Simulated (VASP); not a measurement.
# Os3Br (Pm-3m) in VASP: a series of runs

The runs below take Os3Br through relaxation of cell and atoms, single point, with PBE.

Everything below comes from runs of VASP 6.6.1. Logs are shortened: lines on timing, memory, paths and dates and some standing lists are left out, and cuts for length are marked.

## Step 1: The cell of the first run

It takes space group Pm-3m (No. 221, cubic). The conventional cell has a = 4.082 Å, b = 4.082 Å, c = 4.082 Å, α = 90.00°, β = 90.00°, γ = 90.00°. Within 3.8 Å of Os (site symmetry 4/mmm) lie 8 Os at 2.89 Å and 4 Br at 2.89 Å. Br (site symmetry m-3m) has 12 Os at 2.89 Å within 3.8 Å.

## Step 2: Relaxation of cell and atoms, PBE

File INCAR:

```
PREC     = Accurate       # precision mode
ENCUT    = 600            # plane-wave cutoff, eV
EDIFF    = 1E-6           # SCF threshold, eV
ISMEAR   = 0              # smearing method
SIGMA    = 0.1            # smearing width, eV
LREAL    = False          # projectors in reciprocal space
LASPH    = True           # aspherical terms in the spheres
NELM     = 60             # most SCF steps
ALGO     = Fast           # electronic algorithm
ISIF     = 3              # what is computed and relaxed
LWAVE    = False          # write WAVECAR
LCHARG   = False          # write CHGCAR
GGA      = PE             # functional
IBRION   = 2              # ionic algorithm
NSW      = 90             # ionic steps
EDIFFG   = -0.04          # ionic threshold
```

File KPOINTS:

```
regular mesh
0
Gamma
  4 4 4
```

File POSCAR:

```
Os3Br
1.0
    4.0819265510      0.0000000000      0.0000000000
    0.0000000000      4.0819265510      0.0000000000
    0.0000000000      0.0000000000      4.0819265510
Os Br
3 1
Direct
    0.0000000000      0.5000000000      0.5000000000
    0.5000000000      0.0000000000      0.5000000000
    0.5000000000      0.5000000000      0.0000000000
    0.0000000000      0.0000000000      0.0000000000
```

Potentials or basis: VASP PAW PBE potentials, release 64 (Os, Br).

On the command line:

```
cat potpaw_PBE.64/Os/POTCAR potpaw_PBE.64/Br/POTCAR > POTCAR
mpirun -np 1 vasp_std > vasp.out
```

OUTCAR:

```text
PREC = Accurate
   ENCUT = 600
   EDIFF = 1E-6
   ISMEAR = 0
   LREAL = False
   LASPH = True
   NELM = 60
   ISIF = 3
   GGA = PE
   IBRION = 2
   NSW = 90
   EDIFFG = -0.04

 ion  position               nearest neighbor table
   1  0.000  0.500  0.500-   2 2.89   3 2.89   4 2.89   3 2.89   4 2.89   2 2.89   4 2.89   4 2.89
                             2 2.89   3 2.89   3 2.89   2 2.89
   2  0.500  0.000  0.500-   1 2.89   3 2.89   4 2.89   3 2.89   4 2.89   1 2.89   3 2.89   3 2.89
                             1 2.89   4 2.89   4 2.89   1 2.89
   3  0.500  0.500  0.000-   1 2.89   2 2.89   4 2.89   1 2.89   2 2.89   2 2.89   4 2.89   2 2.89
                             1 2.89   4 2.89   1 2.89   4 2.89
   4  0.000  0.000  0.000-   1 2.89   2 2.89   3 2.89   1 2.89   2 2.89   1 2.89   3 2.89   1 2.89
                             2 2.89   3 2.89   2 2.89   3 2.89

  LATTYP: Found a simple cubic cell.
 ALAT       =     4.0819265510

  Lattice vectors:

 A1 = (   4.0819265510,   0.0000000000,   0.0000000000)
 A2 = (   0.0000000000,   4.0819265510,   0.0000000000)
 A3 = (   0.0000000000,   0.0000000000,   4.0819265510)

Analysis of symmetry for initial positions (statically):
=====================================================================
 Subroutine PRICEL returns:
 Original cell was already a primitive cell.

 Routine SETGRP: Setting up the symmetry group for a
 simple cubic supercell.

 Subroutine GETGRP returns: Found 48 space group operations
 (whereof 48 operations were pure point group operations)
 out of a pool of 48 trial point group operations.

The static configuration has the point symmetry O_h .

Analysis of symmetry for dynamics (positions and initial velocities):
=====================================================================
 Subroutine PRICEL returns:
 Original cell was already a primitive cell.

 Routine SETGRP: Setting up the symmetry group for a
 simple cubic supercell.

 Subroutine GETGRP returns: Found 48 space group operations
 (whereof 48 operations were pure point group operations)
 out of a pool of 48 trial point group operations.

The dynamic configuration has the point symmetry O_h .

 Subroutine INISYM returns: Found 48 space group operations
 (whereof 48 operations are pure point group operations),
 and found     1 'primitive' translations

----------------------------------------------------------------------------------------

                                     Primitive cell

  volume of cell :      68.0136

  direct lattice vectors                    reciprocal lattice vectors
     4.081926551  0.000000000  0.000000000     0.244982360  0.000000000  0.000000000
     0.000000000  4.081926551  0.000000000     0.000000000  0.244982360  0.000000000
     0.000000000  0.000000000  4.081926551     0.000000000  0.000000000  0.244982360

  length of vectors
     4.081926551  4.081926551  4.081926551     0.244982360  0.244982360  0.244982360

  position of ions in fractional coordinates (direct lattice)
     0.000000000  0.500000000  0.500000000
     0.500000000  0.000000000  0.500000000
     0.500000000  0.500000000  0.000000000
     0.000000000  0.000000000  0.000000000

  ion indices of the primitive-cell ions
   primitive index   ion index
                 1           1
                 2           2
                 3           3
                 4           4

----------------------------------------------------------------------------------------

 KPOINTS: regular mesh

Automatic generation of k-mesh.
 Grid dimensions read from file:
 generate k-points for:    4    4    4

 Generating k-lattice:

  Cartesian coordinates                     Fractional coordinates (reciprocal lattice)
     0.061245590  0.000000000  0.000000000     0.250000000  0.000000000  0.000000000
     0.000000000  0.061245590  0.000000000     0.000000000  0.250000000  0.000000000
     0.000000000  0.000000000  0.061245590     0.000000000  0.000000000  0.250000000

  Length of vectors
     0.061245590  0.061245590  0.061245590

  Shift w.r.t. Gamma in fractional coordinates (k-lattice)
     0.000000000  0.000000000  0.000000000

 Subroutine IBZKPT returns following result:
 ===========================================

 Found     10 irreducible k-points:

 Following reciprocal coordinates:
            Coordinates               Weight
  0.000000  0.000000  0.000000      1.000000
  0.250000  0.000000  0.000000      6.000000
  0.500000  0.000000  0.000000      3.000000
  0.250000  0.250000  0.000000     12.000000
  0.500000  0.250000  0.000000     12.000000
  0.500000  0.500000  0.000000      3.000000
  0.250000  0.250000  0.250000      8.000000
  0.500000  0.250000  0.250000     12.000000
  0.500000  0.500000  0.250000      6.000000
  0.500000  0.500000  0.500000      1.000000
   k-points           NKPTS =     10   k-points in BZ     NKDIM =     10   number of bands    NBANDS=     19
   number of dos      NEDOS =    301   number of ions     NIONS =      4
   total plane-waves  NPLWV =  46656
   dimension x,y,z NGX =    36 NGY =   36 NGZ =   36
   dimension x,y,z NGXF=    72 NGYF=   72 NGZF=   72
   ions per type =               3   1
   NGX,Y,Z   is equivalent  to a cutoff of  14.66, 14.66, 14.66 a.u.
   NGXF,Y,Z  is equivalent  to a cutoff of  29.32, 29.32, 29.32 a.u.
 SYSTEM =  unknown system
   PREC   = accura    normal or accurate (medium, high low for compatibility)
   ISTART =      0    job   : 0-new  1-cont  2-samecut
   ICHARG =      2    charge: 1-file 2-atom 10-const
   ISPIN  =      1    spin polarized calculation?
   LNONCOLLINEAR =      F non collinear calculations
   LSORBIT =      F    spin-orbit coupling
   LASPH  =      T    aspherical Exc in radial PAW
   ENCUT  =  600.0 eV  44.10 Ry    6.64 a.u.   8.15  8.15  8.15*2*pi/ulx,y,z
   NELM   =     60;   NELMIN=  2; NELMDL= -5     # of ELM steps
   EDIFF  = 0.1E-05   stopping-criterion for ELM
   LREAL  =      F    real-space projection
   EDIFFG = -.4E-01   stopping-criterion for IOM
   NSW    =     90    number of steps for IOM
   IBRION =      2    ionic relax: 0-MD 1-quasi-New 2-CG
   NFREE  =      1    steps in history (QN), initial steepest desc. (CG)
   ISIF   =      3    stress and relaxation
   ISYM   =      2    0-nonsym 1-usesym 2-fastsym
   POTIM  = 0.5000    time-step for ionic-motion
   TEBEG  =    0.0;   TEEND  =   0.0 temperature during run
   PSTRESS=    0.0 pullay stress
   NELECT =      31.0000    total number of electrons
   NUPDOWN=      -1.0000    fix difference up-down
   EMIN   =  10.00;   EMAX   =-10.00  energy-range for DOS
   EFERMI =   0.00;   METHOD = LEGACY
   ISMEAR =     0;   SIGMA  =   0.10  broadening in eV -4-tet -1-fermi 0-gaus
   EFERMI_NEDOS =   21; number of points for ismear=-14 and -15
   IALGO  =     68    algorithm
   IMIX   =      4    mixing-type and parameters
     AMIX     =   0.40;   BMIX     =  1.00
     AMIX_MAG =   1.60;   BMIX_MAG =  1.00
  volume/ion in A,a.u.               =      17.00       114.74
  Fermi-wavevector in a.u.,A,eV,Ry     =   1.259883  2.380834 21.596597  1.587305
  Thomas-Fermi vector in A             =   2.393420
   LORBIT       =      0    0 simple, 1 ext, 2 COOP (PROOUT), +10 PAW based schemes
   GGA     = PE    functional components
   LHFCALC =     F    Hartree Fock is set to
   AEXX    =    0.0000 exact exchange contribution
   IVDW    =     0    specifies the selected vdW correction
   LEPSILON=     F    determine dielectric tensor
   LRPA    =     F    only Hartree local field effects (RPA)
 conjugate gradient relaxation of ions
 non-spin polarized calculation
 RMM-DIIS sequential band-by-band and
 Gauss-broadening in eV      SIGMA  =   0.10
  energy-cutoff  :      600.00
  volume of cell :       68.01
 maximum number of plane-waves:      2301
 NGX is ok and might be reduce to    36

--------------------------------------- Ionic step        1  -------------------------------------------

 number of electron      31.0000001 magnetization

 Free energy of the ion-electron system (eV)
  ---------------------------------------------------
  ext. energy  EPLUGINS =         0.00000000
  ---------------------------------------------------
  free energy    TOTEN  =       -28.19799305 eV

  energy without entropy =      -28.17061122  energy(sigma->0) =      -28.18430214

------------------------ aborting loop because EDIFF is reached ----------------------------------------

  FORCE on cell =-STRESS in cart. coord.  units (eV):
  Direction    XX          YY          ZZ          XY          YZ          ZX
  --------------------------------------------------------------------------------------
  -------------------------------------------------------------------------------------
  Total       -7.7467264     -7.7467264     -7.7467264      0.0000000      0.0000000     -0.0000000
  in kB     -182.4875510   -182.4875510   -182.4875510      0.0000000      0.0000000     -0.0000000
  external PRESSURE =    -182.4875510 kB  Pullay stress =       0.0000000 kB
[... 23 lines left out ...]
  energy  without entropy=      -28.1706112242  energy(sigma->0) =      -28.18430214

--------------------------------------- Ionic step        2  -------------------------------------------

 number of electron      31.0000003 magnetization

 E-fermi :  11.7489     XC(G=0): -14.2258

 val. band max:       11.6939031580   @ k =   0.5000   0.2500   0.0000
 cond. band min:      11.7995127690   @ k =   0.2500   0.0000   0.0000
 fundamental gap:      0.1056096109
 Fermi energy:        11.7489456798

 k-point     1 :       0.0000    0.0000    0.0000
  band No.  band energies     occupation
      1      -8.8262      2.00000
      2       2.1485      2.00000
      3       4.5045      2.00000
      4       4.5045      2.00000
      5       4.5953      2.00000
      6       4.5953      2.00000
[... 11 lines left out ...]
     18      15.6791      0.00000
     19      15.6791      0.00000
[... 307 lines left out ...]
  energy  without entropy=      -28.5654601389  energy(sigma->0) =      -28.57641012

--------------------------------------- Ionic step        5  -------------------------------------------

 number of electron      30.9999996 magnetization

 Free energy of the ion-electron system (eV)
  ---------------------------------------------------
  ext. energy  EPLUGINS =         0.00000000
  ---------------------------------------------------
  free energy    TOTEN  =       -28.58754455 eV

  energy without entropy =      -28.56575337  energy(sigma->0) =      -28.57664896

 E-fermi :   8.6943     XC(G=0): -13.1057

 val. band max:        8.6684463087   @ k =   0.5000   0.2500   0.0000
 cond. band min:       8.7033745339   @ k =   0.2500   0.0000   0.0000
 fundamental gap:      0.0349282252
 Fermi energy:         8.6942721692

 k-point     1 :       0.0000    0.0000    0.0000
  band No.  band energies     occupation
      1     -10.2121      2.00000
      2       0.8568      2.00000
      3       2.5040      2.00000
      4       2.5040      2.00000
      5       2.5040      2.00000
      6       3.2279      2.00000
[... 11 lines left out ...]
     18      11.4875      0.00000
     19      11.4875      0.00000
[... 227 lines left out ...]
  FREE ENERGIE OF THE ION-ELECTRON SYSTEM (eV)
  ---------------------------------------------------
  free  energy   TOTEN  =       -28.5875445493 eV

  energy  without entropy=      -28.5657533684  energy(sigma->0) =      -28.57664896

 reached required accuracy - stopping structural energy minimisation
```

It took 2.1 min on 1 thread of Oxide Virtual Turin-like, shared host; peak memory 0.18 GiB.

Results:

* Free energy: -28.5875 eV
* Relaxed volume: 15.45 Å³/atom
* Relaxed cell: a = 3.954 Å, b = 3.954 Å, c = 3.954 Å, α = 90.00°, β = 90.00°, γ = 90.00°
* Space group after relaxing (to 0.1 Å): Pm-3m (No. 221)
* Energy gained by relaxing: 97.4 meV/atom
* Ionic steps: 5
* Pressure after relaxing: 0.0 GPa
* Band gap on the k mesh: zero (an odd number of electrons rules out a gap without spin polarisation)

Step by step:
```
step  energy change (eV)  largest force (eV/Å)  pressure (GPa)  volume (Å³)
   1              0.0000                0.0000          -18.25        68.01
   2              1.8745                0.0000           79.23        50.68
   3             -0.3876                0.0000           -1.47        62.21
   4             -0.3894                0.0000           -0.48        61.93
   5             -0.3896                0.0000            0.04        61.80
```

Final structure:
```cif
data_structure
_symmetry_space_group_name_H-M 'P 1'
_symmetry_Int_Tables_number 1
_cell_length_a 3.9537
_cell_length_b 3.9537
_cell_length_c 3.9537
_cell_angle_alpha 90.000
_cell_angle_beta 90.000
_cell_angle_gamma 90.000
_cell_volume 61.80
loop_
_atom_site_label
_atom_site_type_symbol
_atom_site_fract_x
_atom_site_fract_y
_atom_site_fract_z
_atom_site_occupancy
Os1 Os 0.00000 0.50000 0.50000 1
Os2 Os 0.50000 0.00000 0.50000 1
Os3 Os 0.50000 0.50000 0.00000 1
Br1 Br 0.00000 0.00000 0.00000 1
```

Caveat: the k points lie up to 0.40 Å⁻¹ apart in the final cell, too coarse for converged energies and pressures of a metal; spin-orbit coupling is left out, which moves the levels of the heavy elements.

## Step 3: Single point, PBE

This run uses another cell than the first one, of 15.44 Å³/atom.

File INCAR:

```
PREC = Accurate ; ENCUT = 520
EDIFF = 1E-6 ; ISMEAR = 0
SIGMA = 0.1 ; LREAL = False
LASPH = True ; NELM = 60
ALGO = Fast ; ISIF = 2
LWAVE = False ; LCHARG = False
GGA = PE ; NBANDS = 24
```

File KPOINTS:

```
Automatic mesh
0
Gamma
  12 12 12
```

File POSCAR:

```
Os3Br
1.0
    3.9526049890      0.0000000000      0.0000000000
    0.0000000000      3.9526049890      0.0000000000
    0.0000000000      0.0000000000      3.9526049890
Os Br
3 1
Direct
    0.0000000000      0.5000000000      0.5000000000
    0.5000000000      0.0000000000      0.5000000000
    0.5000000000      0.5000000000      0.0000000000
    0.0000000000      0.0000000000      0.0000000000
```

Potentials or basis: VASP PAW PBE potentials, release 64 (Os, Br).

On the command line:

```
cat potpaw_PBE.64/Os/POTCAR potpaw_PBE.64/Br/POTCAR > POTCAR
mpirun -np 1 vasp_std > vasp.out
```

Run time: 2.7 min. Hardware: 1 thread of Oxide Virtual Turin-like, shared host; peak memory 0.22 GiB.

It converged, with:

| Quantity | Value |
| --- | --- |
| Free energy | -28.5697 eV |
| Pressure | 0.3 GPa |
| Band gap on the k mesh | zero (an odd number of electrons rules out a gap without spin polarisation) |

Levels at points of the mesh, in eV from the Fermi level:
| k point | band 12 | band 13 | band 14 | band 15 | band 16 | band 17 | band 18 | band 19 | band 20 | band 21 |
| --- | --- | --- | --- | --- | --- | --- | --- | --- | --- | --- |
| (0.00, 0.00, 0.00) | -1.15 | -1.15 | -1.15 | 0.85 | 0.85 | 2.18 | 2.82 | 2.82 | 2.82 | 5.76 |
| (0.50, 0.00, 0.00) | -2.24 | -1.44 | -1.44 | -1.28 | -0.60 | 1.02 | 1.02 | 1.09 | 2.83 | 2.93 |
| (0.50, 0.50, 0.00) | -1.35 | -1.35 | -1.23 | -1.17 | -0.05 | 0.05 | 1.40 | 1.40 | 1.75 | 1.79 |
| (0.50, 0.50, 0.50) | -1.36 | -1.36 | -1.36 | -0.34 | -0.34 | -0.24 | 2.23 | 2.23 | 2.23 | 5.96 |

Caveat: spin-orbit coupling is left out, which moves the levels of the heavy elements.

## Step 4: Relaxation of cell and atoms, PBE

This run uses another cell than the first one, of 15.43 Å³/atom.

File INCAR:

```
PREC = Accurate
ENCUT = 600
EDIFF = 1E-7
ISMEAR = 0
SIGMA = 0.1
LREAL = False
LASPH = True
NELM = 80
ALGO = Fast
ISIF = 3
LWAVE = False
LCHARG = False
GGA = PE
IBRION = 2
NSW = 100
EDIFFG = -0.01
```

KPOINTS is that of step 3.

File POSCAR:

```
Os3Br
1.0
    3.9521838559      0.0000000000      0.0000000000
    0.0000000000      3.9521838559      0.0000000000
    0.0000000000      0.0000000000      3.9521838559
Os Br
3 1
Direct
    0.0000000000      0.5000000000      0.5000000000
    0.5000000000      0.0000000000      0.5000000000
    0.5000000000      0.5000000000      0.0000000000
    0.0000000000      0.0000000000      0.0000000000
```

On the command line:

```
cat potpaw_PBE.64/Os/POTCAR potpaw_PBE.64/Br/POTCAR > POTCAR
mpirun -np 1 vasp_std > vasp.out
```

Wall time 5.3 min (1 thread of Oxide Virtual Turin-like, shared host); peak memory 0.24 GiB.

Results (log left out):

- Free energy: -28.5718 eV
- Relaxed volume: 15.46 Å³/atom
- Relaxed cell: a = 3.954 Å, b = 3.954 Å, c = 3.954 Å, α = 90.00°, β = 90.00°, γ = 90.00°
- Space group after relaxing (to 0.1 Å): Pm-3m (No. 221)
- Energy gained by relaxing: 0.0 meV/atom
- Ionic steps: 3
- Pressure after relaxing: 0.0 GPa
- Band gap on the k mesh: zero (an odd number of electrons rules out a gap without spin polarisation)

Step by step:
```csv
step,energy change (eV),largest force (eV/Å),pressure (GPa),volume (Å³)
1,0.0000,0.0000,0.40,61.73
2,0.0006,0.0000,-0.94,62.08
3,-0.0001,0.0000,-0.01,61.83
```

Final structure:
```xyz
4
Lattice="3.9544 0.0000 0.0000 0.0000 3.9544 0.0000 0.0000 0.0000 3.9544" Properties=species:S:1:pos:R:3 pbc="T T T"
Os    0.0000    1.9772    1.9772
Os    1.9772    0.0000    1.9772
Os    1.9772    1.9772    0.0000
Br    0.0000    0.0000    0.0000
```

Levels at points of the mesh, in eV from the Fermi level:
| k point | band 13 | band 14 | band 15 | band 16 | band 17 | band 18 | band 19 |
| --- | --- | --- | --- | --- | --- | --- | --- |
| (0.00, 0.00, 0.00) | -1.15 | -1.15 | 0.85 | 0.85 | 2.18 | 2.82 | 2.82 |
| (0.50, 0.00, 0.00) | -1.44 | -1.44 | -1.28 | -0.60 | 1.02 | 1.02 | 1.09 |
| (0.50, 0.50, 0.00) | -1.35 | -1.23 | -1.17 | -0.05 | 0.05 | 1.39 | 1.40 |
| (0.50, 0.50, 0.50) | -1.35 | -1.35 | -0.34 | -0.34 | -0.24 | 2.22 | 2.22 |

Caveat: spin-orbit coupling is left out, which moves the levels of the heavy elements.

## Step 5: Summary

```tsv
task	cell	k mesh	cutoff (eV)	gap on the mesh (eV)	pressure (GPa)	relaxed volume (Å³/atom)
relaxation of cell and atoms	relaxed from a = 4.082 Å, 4 atoms	4 × 4 × 4	600	none	0.0	15.45
single point	a = 3.953 Å, 4 atoms	12 × 12 × 12	520	none	0.3	-
relaxation of cell and atoms	relaxed from a = 3.952 Å, 4 atoms	12 × 12 × 12	600	none	0.0	15.46
```

Alike in all rows: level PBE; potentials or basis VASP PAW PBE potentials, release 64 (Os, Br); no spin polarisation; smearing gaussian 0.1 eV.

Caveats: some runs use coarse meshes; spin-orbit coupling is left out, which moves the levels of the heavy elements.

Total energies depend on the potentials used, so only differences within one code and one set of settings carry meaning.

The gap in the log of VASP goes by the Fermi energy; the results here count the filled bands.